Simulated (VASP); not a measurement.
# AsSe3 (P4/mmm) in VASP: relaxation of cell and atoms with PBE

Aim: the relaxation of cell and atoms of AsSe3 with PBE.

Program: VASP 6.6.1. These are calculated values, not measurements. Logs are shortened: lines on timing, memory, paths and dates and some standing lists are left out, and cuts for length are marked.

**1. The cell of the first run**

The structure is tetragonal, space group P4/mmm (No. 123). Conventional cell: a = 2.758 Å, b = 2.758 Å, c = 12.276 Å, α = 90.00°, β = 90.00°, γ = 90.00°. As (site symmetry 4/mmm) has 2 Se at 2.68 Å and 4 As at 2.76 Å within 3.5 Å. Se (site symmetry 4mm) has 1 As at 2.68 Å and 5 Se at 2.76 to 3.46 Å within 3.5 Å. Se (site symmetry 4/mmm) has 6 Se at 2.76 to 3.46 Å within 3.6 Å.

The cell was generated, and may not be a known phase.

**2. Relaxation of cell and atoms, PBE**

File INCAR:

```
SYSTEM = AsSe3
  ALGO = Normal
  EDIFF = 1E-7
  EDIFFG = -0.01
  ENCUT = 500
  GGA = PE
  GGA_COMPAT = .False.
  IBRION = 2
  ISIF = 3
  ISMEAR = 0
  LASPH = .True.
  LCHARG = .False.
  LREAL = .False.
  LWAVE = .False.
  NELM = 120
  NELMIN = 4
  NSW = 100
  PREC = Accurate
  SIGMA = 0.1
```

File KPOINTS:

```
k-points
0
Gamma
  16 16 4
  0 0 0
```

File POSCAR:

```
AsSe3
1.0
    2.7577953178      0.0000000000      0.0000000000
    0.0000000000      2.7577953178      0.0000000000
    0.0000000000      0.0000000000     12.2764770801
As Se
1 3
Direct
    0.0000000000      0.0000000000      0.0000000000
    0.0000000000      0.0000000000      0.2182066435
    0.0000000000      0.0000000000      0.5000000000
    0.0000000000      0.0000000000      0.7817933565
```

Potentials or basis: VASP PAW PBE potentials, release 64 (As, Se).

Launch:

```sh
cat potpaw_PBE.64/As/POTCAR potpaw_PBE.64/Se/POTCAR > POTCAR
mpirun -np 1 vasp_std > vasp.out
```

OUTCAR:

```text
SYSTEM = AsSe3
   EDIFF = 1E-7
   EDIFFG = -0.01
   ENCUT = 500
   GGA = PE
   IBRION = 2
   ISIF = 3
   ISMEAR = 0
   LASPH = .True.
   LREAL = .False.
   NELM = 120
   NELMIN = 4
   NSW = 100
   PREC = Accurate

 ion  position               nearest neighbor table
   1  0.000  0.000  0.000-   2 2.68   4 2.68
   2  0.000  0.000  0.218-   1 2.68
   3  0.000  0.000  0.500-
   4  0.000  0.000  0.782-   1 2.68

  LATTYP: Found a simple tetragonal cell.
 ALAT       =     2.7577953178
 C/A-ratio  =     4.4515548347

  Lattice vectors:

 A1 = (   2.7577953178,   0.0000000000,   0.0000000000)
 A2 = (   0.0000000000,   2.7577953178,   0.0000000000)
 A3 = (   0.0000000000,   0.0000000000,  12.2764770801)

Analysis of symmetry for initial positions (statically):
=====================================================================
 Subroutine PRICEL returns:
 Original cell was already a primitive cell.

 Routine SETGRP: Setting up the symmetry group for a
 simple tetragonal supercell.

 Subroutine GETGRP returns: Found 16 space group operations
 (whereof 16 operations were pure point group operations)
 out of a pool of 16 trial point group operations.

The static configuration has the point symmetry D_4h.

Analysis of symmetry for dynamics (positions and initial velocities):
=====================================================================
 Subroutine PRICEL returns:
 Original cell was already a primitive cell.

 Routine SETGRP: Setting up the symmetry group for a
 simple tetragonal supercell.

 Subroutine GETGRP returns: Found 16 space group operations
 (whereof 16 operations were pure point group operations)
 out of a pool of 16 trial point group operations.

The dynamic configuration has the point symmetry D_4h.

 Subroutine INISYM returns: Found 16 space group operations
 (whereof 16 operations are pure point group operations),
 and found     1 'primitive' translations

----------------------------------------------------------------------------------------

                                     Primitive cell

  volume of cell :      93.3679

  direct lattice vectors                    reciprocal lattice vectors
     2.757795318  0.000000000  0.000000000     0.362608491  0.000000000  0.000000000
     0.000000000  2.757795318  0.000000000     0.000000000  0.362608491  0.000000000
     0.000000000  0.000000000 12.276477080     0.000000000  0.000000000  0.081456593

  length of vectors
     2.757795318  2.757795318 12.276477080     0.362608491  0.362608491  0.081456593

  position of ions in fractional coordinates (direct lattice)
     0.000000000  0.000000000  0.000000000
     0.000000000  0.000000000  0.218206643
     0.000000000  0.000000000  0.500000000
     0.000000000  0.000000000  0.781793357

  ion indices of the primitive-cell ions
   primitive index   ion index
                 1           1
                 2           2
                 3           3
                 4           4

----------------------------------------------------------------------------------------

 KPOINTS: k-points

Automatic generation of k-mesh.
 Grid dimensions read from file:
 generate k-points for:   16   16    4

 Generating k-lattice:

  Cartesian coordinates                     Fractional coordinates (reciprocal lattice)
     0.022663031  0.000000000  0.000000000     0.062500000  0.000000000  0.000000000
     0.000000000  0.022663031  0.000000000     0.000000000  0.062500000  0.000000000
     0.000000000  0.000000000  0.020364148     0.000000000  0.000000000  0.250000000

  Length of vectors
     0.022663031  0.022663031  0.020364148

  Shift w.r.t. Gamma in fractional coordinates (k-lattice)
     0.000000000  0.000000000  0.000000000

 Subroutine IBZKPT returns following result:
 ===========================================

 Found    135 irreducible k-points:

 Following reciprocal coordinates:
            Coordinates               Weight
  0.000000  0.000000  0.000000      1.000000
  0.062500  0.000000  0.000000      4.000000
  0.125000  0.000000  0.000000      4.000000
  0.187500  0.000000  0.000000      4.000000
  0.250000  0.000000  0.000000      4.000000
  0.312500  0.000000  0.000000      4.000000
[... 16 lines left out ...]
  0.437500  0.125000  0.000000      8.000000
  0.500000  0.125000  0.000000      4.000000
 [... further k-points ...]
   k-points           NKPTS =    135   k-points in BZ     NKDIM =    135   number of bands    NBANDS=     15
   number of dos      NEDOS =    301   number of ions     NIONS =      4
   total plane-waves  NPLWV =  36000
   dimension x,y,z NGX =    20 NGY =   20 NGZ =   90
   dimension x,y,z NGXF=    40 NGYF=   40 NGZF=  180
   ions per type =               1   3
   NGX,Y,Z   is equivalent  to a cutoff of  12.06, 12.06, 12.19 a.u.
   NGXF,Y,Z  is equivalent  to a cutoff of  24.11, 24.11, 24.38 a.u.
 SYSTEM =  AsSe3
   PREC   = accura    normal or accurate (medium, high low for compatibility)
   ISTART =      0    job   : 0-new  1-cont  2-samecut
   ICHARG =      2    charge: 1-file 2-atom 10-const
   ISPIN  =      1    spin polarized calculation?
   LNONCOLLINEAR =      F non collinear calculations
   LSORBIT =      F    spin-orbit coupling
   LASPH  =      T    aspherical Exc in radial PAW
   ENCUT  =  500.0 eV  36.75 Ry    6.06 a.u.   5.03  5.03 22.38*2*pi/ulx,y,z
   NELM   =    120;   NELMIN=  4; NELMDL= -5     # of ELM steps
   EDIFF  = 0.1E-06   stopping-criterion for ELM
   LREAL  =      F    real-space projection
   EDIFFG = -.1E-01   stopping-criterion for IOM
   NSW    =    100    number of steps for IOM
   IBRION =      2    ionic relax: 0-MD 1-quasi-New 2-CG
   NFREE  =      1    steps in history (QN), initial steepest desc. (CG)
   ISIF   =      3    stress and relaxation
   ISYM   =      2    0-nonsym 1-usesym 2-fastsym
   POTIM  = 0.5000    time-step for ionic-motion
   TEBEG  =    0.0;   TEEND  =   0.0 temperature during run
   PSTRESS=    0.0 pullay stress
   NELECT =      23.0000    total number of electrons
   NUPDOWN=      -1.0000    fix difference up-down
   EMIN   =  10.00;   EMAX   =-10.00  energy-range for DOS
   EFERMI =   0.00;   METHOD = LEGACY
   ISMEAR =     0;   SIGMA  =   0.10  broadening in eV -4-tet -1-fermi 0-gaus
   EFERMI_NEDOS =   21; number of points for ismear=-14 and -15
   IALGO  =     38    algorithm
   IMIX   =      4    mixing-type and parameters
     AMIX     =   0.40;   BMIX     =  1.00
     AMIX_MAG =   1.60;   BMIX_MAG =  1.00
  volume/ion in A,a.u.               =      23.34       157.52
  Fermi-wavevector in a.u.,A,eV,Ry     =   1.026246  1.939324 14.329397  1.053181
  Thomas-Fermi vector in A             =   2.160129
   LORBIT       =      0    0 simple, 1 ext, 2 COOP (PROOUT), +10 PAW based schemes
   GGA     = PE    functional components
   LHFCALC =     F    Hartree Fock is set to
   AEXX    =    0.0000 exact exchange contribution
   IVDW    =     0    specifies the selected vdW correction
   LEPSILON=     F    determine dielectric tensor
   LRPA    =     F    only Hartree local field effects (RPA)
 conjugate gradient relaxation of ions
 non-spin polarized calculation
 Gauss-broadening in eV      SIGMA  =   0.10
  energy-cutoff  :      500.00
  volume of cell :       93.37
 maximum number of plane-waves:      2396
   NGX = 11   NGY = 11   NGZ = 45

--------------------------------------- Ionic step        1  -------------------------------------------

 number of electron      23.0000004 magnetization

 Free energy of the ion-electron system (eV)
  ---------------------------------------------------
  ext. energy  EPLUGINS =         0.00000000
  ---------------------------------------------------
  free energy    TOTEN  =       -14.72344600 eV

  energy without entropy =      -14.71520778  energy(sigma->0) =      -14.71932689

------------------------ aborting loop because EDIFF is reached ----------------------------------------

  FORCE on cell =-STRESS in cart. coord.  units (eV):
  Direction    XX          YY          ZZ          XY          YZ          ZX
  --------------------------------------------------------------------------------------
  -------------------------------------------------------------------------------------
  Total       -0.3404276     -0.3404276      0.7110169      0.0000000      0.0000000      0.0000000
  in kB       -5.8416774     -5.8416774     12.2009238      0.0000000      0.0000000      0.0000000
  external PRESSURE =       0.1725230 kB  Pullay stress =       0.0000000 kB
[... 99 lines left out ...]
  energy  without entropy=      -14.7200780933  energy(sigma->0) =      -14.72386607

--------------------------------------- Ionic step        4  -------------------------------------------

 number of electron      23.0000004 magnetization

 Free energy of the ion-electron system (eV)
  ---------------------------------------------------
  ext. energy  EPLUGINS =         0.00000000
  ---------------------------------------------------
  free energy    TOTEN  =       -14.72770689 eV

  energy without entropy =      -14.72010998  energy(sigma->0) =      -14.72390843

 E-fermi :   4.1398     XC(G=0):  -9.6429

 val. band max:        4.1388607054   @ k =   0.5000   0.2500   0.5000
 cond. band min:       4.1410837067   @ k =   0.3125   0.1875   0.0000
 fundamental gap:      0.0022230012
 Fermi energy:         4.1397610149

 k-point     1 :       0.0000    0.0000    0.0000
  band No.  band energies     occupation
      1     -11.6442      2.00000
      2     -11.3469      2.00000
      3     -10.5087      2.00000
      4      -8.8387      2.00000
      5      -2.1525      2.00000
      6       0.5088      2.00000
      7       0.7796      2.00000
      8       5.1753      0.00000
      9       6.5177      0.00000
     10       6.5177      0.00000
     11       6.6817      0.00000
     12       6.6817      0.00000
     13       7.4146      0.00000
     14       7.4146      0.00000
     15       9.1449      0.00000
[... 397 lines left out ...]
 k-point    24 :       0.5000    0.1250    0.0000
  band No.  band energies     occupation
      1      -8.9418      2.00000
      2      -8.7061      2.00000
      3      -7.8448      2.00000
      4      -5.7133      2.00000
      5      -2.5774      2.00000
      6      -2.1431      2.00000
      7      -1.3999      2.00000
      8      -0.5503      2.00000
      9       0.3961      2.00000
     10       2.9356      2.00000
     11       3.2915      2.00000
     12       6.2555      0.00000
     13       6.4221      0.00000
     14       7.1757      0.00000
     15       7.4771      0.00000

 [... further k-points ...]

------------------------ aborting loop because EDIFF is reached ----------------------------------------

  FORCE on cell =-STRESS in cart. coord.  units (eV):
  Direction    XX          YY          ZZ          XY          YZ          ZX
  --------------------------------------------------------------------------------------
  -------------------------------------------------------------------------------------
  Total       -0.0260831     -0.0260831     -0.0297700      0.0000000      0.0000000      0.0000000
  in kB       -0.4464865     -0.4464865     -0.5095975      0.0000000      0.0000000      0.0000000
  external PRESSURE =      -0.4675235 kB  Pullay stress =       0.0000000 kB
[... 19 lines left out ...]
  FREE ENERGIE OF THE ION-ELECTRON SYSTEM (eV)
  ---------------------------------------------------
  free  energy   TOTEN  =       -14.7277068855 eV

  energy  without entropy=      -14.7201099781  energy(sigma->0) =      -14.72390843

 reached required accuracy - stopping structural energy minimisation
```

Run time: 5.5 min. Hardware: 1 thread of Oxide Virtual Turin-like, shared host; peak memory 0.29 GiB.

What came out:

```
Free energy                           : -14.7277 eV
Relaxed volume                        : 23.40 Å³/atom
Relaxed cell                          : a = 2.751 Å, b = 2.751 Å, c = 12.368 Å, α = 90.00°, β = 90.00°, γ = 90.00°
Space group after relaxing (to 0.1 Å) : P4/mmm (No. 123)
Energy gained by relaxing             : 1.1 meV/atom
Ionic steps                           : 4
Pressure after relaxing               : 0.0 GPa
Largest force after relaxing          : 0.006 eV/Å
```

Forces on the atoms (eV/Å):
```
As   0.000  0.000  0.000
Se   0.000  0.000  0.006
Se   0.000  0.000  0.000
Se   0.000  0.000 -0.006
```

Step by step:
| step | energy change (eV) | largest force (eV/Å) | pressure (GPa) | volume (Å³) |
| --- | --- | --- | --- | --- |
| 1 | 0.0000 | 0.1334 | 0.02 | 93.37 |
| 2 | -0.0039 | 0.0137 | 0.14 | 93.40 |
| 3 | -0.0042 | 0.0164 | 0.11 | 93.39 |
| 4 | -0.0043 | 0.0058 | -0.05 | 93.60 |

Final structure:
```
As Se
1.0
     2.75098    0.00000    0.00000
     0.00000    2.75098    0.00000
     0.00000    0.00000   12.36768
As Se
1 3
Direct
  0.00000 0.00000 0.00000
  0.00000 0.00000 0.21869
  0.00000 0.00000 0.50000
  0.00000 0.00000 0.78131
```

Caveat: the highest band is partly filled, so the run has too few bands; this functional lacks dispersion, which binds layers or chains, so the pressure and a relaxed spacing across them are unreliable.
